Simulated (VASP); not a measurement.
# Zr2Nb3Cu3 in VASP: notebook, part 2 of 2

VASP 6.6.1.

## Step 3: Single point, PBE

Contents of INCAR:

```
SYSTEM = Zr2Nb3Cu3
ALGO = Normal
EDIFF = 1E-6
ENCUT = 400
GGA = PE
GGA_COMPAT = .False.
ISIF = 2
ISMEAR = -1
ISYM = -1
LASPH = .True.
LCHARG = .True.
LELF = .True.
LREAL = Auto
LVHAR = .True.
LWAVE = .False.
NBANDS = 110
NELM = 120
PREC = Accurate
SIGMA = 0.1034
```

Contents of KPOINTS:

```
explicit points
1
Reciprocal
  0.25000000   0.25000000   0.25000000 1
```

Contents of POSCAR:

```
Zr2Nb3Cu3
1.0
    6.8185840000      0.0521060000     -0.0543080000
    0.0521060000      6.6479630000     -0.2149050000
   -0.0543080000     -0.2149050000      6.4861440000
Nb Cu Zr
6 6 4
Direct
    0.7893869451      0.8476480610      0.2927514148
    0.0419110603      0.5797613823      0.4737816067
    0.7940044825      0.8286039631      0.7052459720
    0.0407844813      0.0707293129      0.0323862693
    0.2526635173      0.8220723554      0.7629505466
    0.8154461871      0.3318470587      0.2022270618
    0.2500178944      0.3536757161      0.8186757265
    0.0843282198      0.0305621547      0.4705664347
    0.5737682004      0.5749024751      0.9699222866
    0.4160591350      0.2528294618      0.1836210628
    0.9866910628      0.6019781808      0.9768278871
    0.5990752946      0.0086115292      0.9807382078
    0.4621690403      0.0771189288      0.5271006502
    0.8336964755      0.2808507290      0.7228116758
    0.3086171692      0.7353525423      0.1767027250
    0.5571201236      0.5374026666      0.5271647684
```

Potentials or basis: VASP PAW PBE potentials, release 64 (Nb_sv, Cu, Zr_sv).

Command:

```
$ cat potpaw_PBE.64/Nb_sv/POTCAR potpaw_PBE.64/Cu/POTCAR potpaw_PBE.64/Zr_sv/POTCAR > POTCAR
$ mpirun -np 1 vasp_std > vasp.out
```

OUTCAR:

```text
SYSTEM = Zr2Nb3Cu3
   EDIFF = 1E-6
   ENCUT = 400
   GGA = PE
   ISIF = 2
   ISMEAR = -1
   ISYM = -1
   LASPH = .True.
   LREAL = Auto
   NELM = 120
   PREC = Accurate

 ion  position               nearest neighbor table
   1  0.789  0.848  0.293-   8 2.58  12 2.66   3 2.69   2 2.76  11 2.88   4 2.92  13 3.05  16 3.11
                            15 3.43
   2  0.042  0.580  0.474-   3 2.74   1 2.76   5 2.79   6 2.80  15 2.92  14 3.03  16 3.35
   3  0.794  0.829  0.705-  12 2.48   1 2.69  11 2.70  16 2.73   2 2.74   8 2.91  14 3.02  13 3.04

   4  0.041  0.071  0.032-   6 2.51   5 2.74   7 2.83  14 2.86   8 2.88   1 2.92  15 3.05
   5  0.253  0.822  0.763-   8 2.66   4 2.74  13 2.78   2 2.79  11 2.79  15 2.80  16 3.14
   6  0.815  0.332  0.202-   4 2.51  11 2.68  10 2.78   9 2.78   2 2.80  12 2.91  16 3.01  14 3.11
                            14 3.42
   7  0.250  0.354  0.819-  11 2.60  10 2.73   4 2.83  13 2.93  14 2.94  16 3.16
   8  0.084  0.031  0.471-   1 2.58  13 2.62   5 2.66  14 2.83   4 2.88   3 2.91  15 3.06
   9  0.574  0.575  0.970-  15 2.46   6 2.78  16 2.87  14 3.02
  10  0.416  0.253  0.184-  12 2.38  13 2.60   7 2.73   6 2.78  16 2.99  15 3.28
  11  0.987  0.602  0.977-   7 2.60  15 2.67   6 2.68   3 2.70   5 2.79  14 2.81   1 2.88
  12  0.599  0.009  0.981-  10 2.38   3 2.48   1 2.66   6 2.91  14 3.04  15 3.06  13 3.13
  13  0.462  0.077  0.527-  10 2.60   8 2.62   5 2.78   7 2.93   3 3.04   1 3.05  14 3.11  12 3.13
                            16 3.14  15 3.28  16 3.64
  14  0.834  0.281  0.723-  11 2.81   8 2.83  16 2.86   4 2.86   7 2.94   9 3.02   3 3.02   2 3.03
                            12 3.04  13 3.11   6 3.11   6 3.42
  15  0.309  0.735  0.177-   9 2.46  11 2.67   5 2.80   2 2.92   4 3.05  12 3.06   8 3.06  16 3.16
                            13 3.28  10 3.28   1 3.43
  16  0.557  0.537  0.527-   3 2.73  14 2.86   9 2.87  10 2.99   6 3.01   1 3.11   5 3.14  13 3.14
                            15 3.16   7 3.16   2 3.35  13 3.64

IMPORTANT INFORMATION: All symmetrisations will be switched off!
NOSYMM: (Re-)initialisation of all symmetry stuff for point group C_1.

----------------------------------------------------------------------------------------

                                     Primitive cell

  volume of cell :     293.6640

  direct lattice vectors                    reciprocal lattice vectors
     6.818584000  0.052106000 -0.054308000     0.146675995 -0.001111120  0.001191292
     0.052106000  6.647963000 -0.214905000    -0.001111120  0.150591719  0.004980243
    -0.054308000 -0.214905000  6.486144000     0.001191292  0.004980243  0.154349792

  length of vectors
     6.818999352  6.651639741  6.489930470     0.146685041  0.150678144  0.154434712

  position of ions in fractional coordinates (direct lattice)
     0.789386945  0.847648061  0.292751415
     0.041911060  0.579761382  0.473781607
     0.794004483  0.828603963  0.705245972
     0.040784481  0.070729313  0.032386269
     0.252663517  0.822072355  0.762950547
     0.815446187  0.331847059  0.202227062
[... 8 lines left out ...]
     0.308617169  0.735352542  0.176702725
     0.557120124  0.537402667  0.527164768

  ion indices of the primitive-cell ions
   primitive index   ion index
                 1           1
                 2           2
                 3           3
                 4           4
                 5           5
                 6           6
[... 8 lines left out ...]
                15          15
                16          16

----------------------------------------------------------------------------------------

 KPOINTS: explicit points

Read explicit list of k-points.

 Found      1 k-points:

 Following reciprocal coordinates:
            Coordinates               Weight
  0.250000  0.250000  0.250000      1.000000
   k-points           NKPTS =      1   k-points in BZ     NKDIM =      1   number of bands    NBANDS=    110
   number of dos      NEDOS =    301   number of ions     NIONS =     16
   total plane-waves  NPLWV =  96768
   dimension x,y,z NGX =    48 NGY =   48 NGZ =   42
   dimension x,y,z NGXF=    96 NGYF=   96 NGZF=   84
   ions per type =               6   6   4
   NGX,Y,Z   is equivalent  to a cutoff of  11.70, 12.00, 10.76 a.u.
   NGXF,Y,Z  is equivalent  to a cutoff of  23.40, 23.99, 21.52 a.u.
 SYSTEM =  Zr2Nb3Cu3
   PREC   = accura    normal or accurate (medium, high low for compatibility)
   ISTART =      0    job   : 0-new  1-cont  2-samecut
   ICHARG =      2    charge: 1-file 2-atom 10-const
   ISPIN  =      1    spin polarized calculation?
   LNONCOLLINEAR =      F non collinear calculations
   LSORBIT =      F    spin-orbit coupling
   LASPH  =      T    aspherical Exc in radial PAW
   ENCUT  =  400.0 eV  29.40 Ry    5.42 a.u.  11.12 10.85 10.58*2*pi/ulx,y,z
   NELM   =    120;   NELMIN=  2; NELMDL= -5     # of ELM steps
   EDIFF  = 0.1E-05   stopping-criterion for ELM
   LREAL  =      T    real-space projection
   EDIFFG = 0.1E-04   stopping-criterion for IOM
   NSW    =      0    number of steps for IOM
   IBRION =     -1    ionic relax: 0-MD 1-quasi-New 2-CG
   NFREE  =      0    steps in history (QN), initial steepest desc. (CG)
   ISIF   =      2    stress and relaxation
   ISYM   =     -1    0-nonsym 1-usesym 2-fastsym
   POTIM  = 0.5000    time-step for ionic-motion
   TEBEG  =    0.0;   TEEND  =   0.0 temperature during run
   PSTRESS=    0.0 pullay stress
   NELECT =     192.0000    total number of electrons
   NUPDOWN=      -1.0000    fix difference up-down
   EMIN   =  10.00;   EMAX   =-10.00  energy-range for DOS
   EFERMI =   0.00;   METHOD = LEGACY
   ISMEAR =    -1;   SIGMA  =   0.10  broadening in eV -4-tet -1-fermi 0-gaus
   EFERMI_NEDOS =   21; number of points for ismear=-14 and -15
   IALGO  =     38    algorithm
   IMIX   =      4    mixing-type and parameters
     AMIX     =   0.40;   BMIX     =  1.00
     AMIX_MAG =   1.60;   BMIX_MAG =  1.00
  volume/ion in A,a.u.               =      18.35       123.86
  Fermi-wavevector in a.u.,A,eV,Ry     =   1.420883  2.685080 27.468919  2.018909
  Thomas-Fermi vector in A             =   2.541751
   LORBIT       =      0    0 simple, 1 ext, 2 COOP (PROOUT), +10 PAW based schemes
   GGA     = PE    functional components
   LHFCALC =     F    Hartree Fock is set to
   AEXX    =    0.0000 exact exchange contribution
   IVDW    =     0    specifies the selected vdW correction
   LEPSILON=     F    determine dielectric tensor
   LRPA    =     F    only Hartree local field effects (RPA)
 non-spin polarized calculation
  energy-cutoff  :      400.00
  volume of cell :      293.66
 maximum number of plane-waves:      5343
 NGX is ok and might be reduce to    48

 number of electron     191.9999964 magnetization

 Free energy of the ion-electron system (eV)
  ---------------------------------------------------
  ext. energy  EPLUGINS =         0.00000000
  ---------------------------------------------------
  free energy    TOTEN  =      -113.56937198 eV

  energy without entropy =     -112.90943433  energy(sigma->0) =     -113.23940316

 E-fermi :   8.5911     XC(G=0): -11.6330

 val. band max:        8.5409569449   @ k =   0.2500   0.2500   0.2500
 cond. band min:       8.6760458738   @ k =   0.2500   0.2500   0.2500
 fundamental gap:      0.1350889289
 Fermi energy:         8.5910813786

 k-point     1 :       0.2500    0.2500    0.2500
  band No.  band energies     occupation
      1     -46.1773      2.00000
      2     -46.1150      2.00000
      3     -46.0240      2.00000
      4     -45.9305      2.00000
      5     -45.8524      2.00000
      6     -45.8409      2.00000
[... 100 lines left out ...]
    107      10.2403      0.00000
    108      10.3379      0.00000
 [bands above 108 left out]

------------------------ aborting loop because EDIFF is reached ----------------------------------------

  FORCE on cell =-STRESS in cart. coord.  units (eV):
  Direction    XX          YY          ZZ          XY          YZ          ZX
  --------------------------------------------------------------------------------------
  -------------------------------------------------------------------------------------
  Total       -2.9984668    -12.1652087     -2.1413862     -1.1406306     -0.7952090     -0.9292005
  in kB      -16.3590883    -66.3711617    -11.6830126     -6.2230725     -4.3385152     -5.0695487
  external PRESSURE =     -31.4710875 kB  Pullay stress =       0.0000000 kB

 VOLUME and BASIS-vectors are now :
 -----------------------------------------------------------------------------
  energy-cutoff  :      400.00
  volume of cell :      293.66
      direct lattice vectors                 reciprocal lattice vectors
     6.818584000  0.052106000 -0.054308000     0.146675995 -0.001111120  0.001191292
     0.052106000  6.647963000 -0.214905000    -0.001111120  0.150591719  0.004980243
    -0.054308000 -0.214905000  6.486144000     0.001191292  0.004980243  0.154349792

 POSITION                                       TOTAL-FORCE (eV/Angst)
 -----------------------------------------------------------------------------------
      5.41077      5.61335      1.67379        -0.019707     -0.368858     -0.881021
      0.29025      3.75460      2.94615         0.712031     -0.744557     -0.131885
      5.41886      5.39834      4.35313         0.092908     -0.109348      1.007885
      0.28002      0.46537      0.19265         0.673956     -0.871903     -0.247825
      1.72421      5.31431      4.75822         0.224596     -0.509333      0.127942
      5.56650      2.20514      1.19607        -0.603745      0.138713      1.174548
[... 8 lines left out ...]
      2.13305      4.86670      0.97133        -0.891838      0.476832      1.857351
      3.79814      3.48837      3.27352        -0.846683      0.147228     -1.460362
 -----------------------------------------------------------------------------------
    total drift:                                0.003252     -0.001452     -0.001960

  FREE ENERGIE OF THE ION-ELECTRON SYSTEM (eV)
  ---------------------------------------------------
  free  energy   TOTEN  =      -113.5693719822 eV

  energy  without entropy=     -112.9094343279  energy(sigma->0) =     -113.23940316
```

Run time: 2.3 min. Hardware: 1 thread of Intel Xeon 8259CL, shared host; peak memory 0.3 GiB.

What came out:

```yaml
Free_energy: -113.5694 eV
Pressure: -3.1 GPa
Largest_force: 2.115 eV/Å
```

Forces on the atoms (eV/Å):
```
Nb  -0.020 -0.369 -0.881
Nb   0.712 -0.745 -0.132
Nb   0.093 -0.109  1.008
Nb   0.674 -0.872 -0.248
Nb   0.225 -0.509  0.128
Nb  -0.604  0.139  1.175
Cu   0.087  0.170 -0.368
Cu  -0.375  0.501  0.029
Cu   1.333 -0.310 -0.709
Cu  -0.507  0.901 -0.356
Cu  -0.222  0.173  0.132
Cu  -0.655  0.210  0.166
Zr   0.572  0.568 -0.288
Zr   0.425 -0.371 -0.053
Zr  -0.892  0.477  1.857
Zr  -0.847  0.147 -1.460
```

Caveat: the atoms stand as in a frame of molecular dynamics.
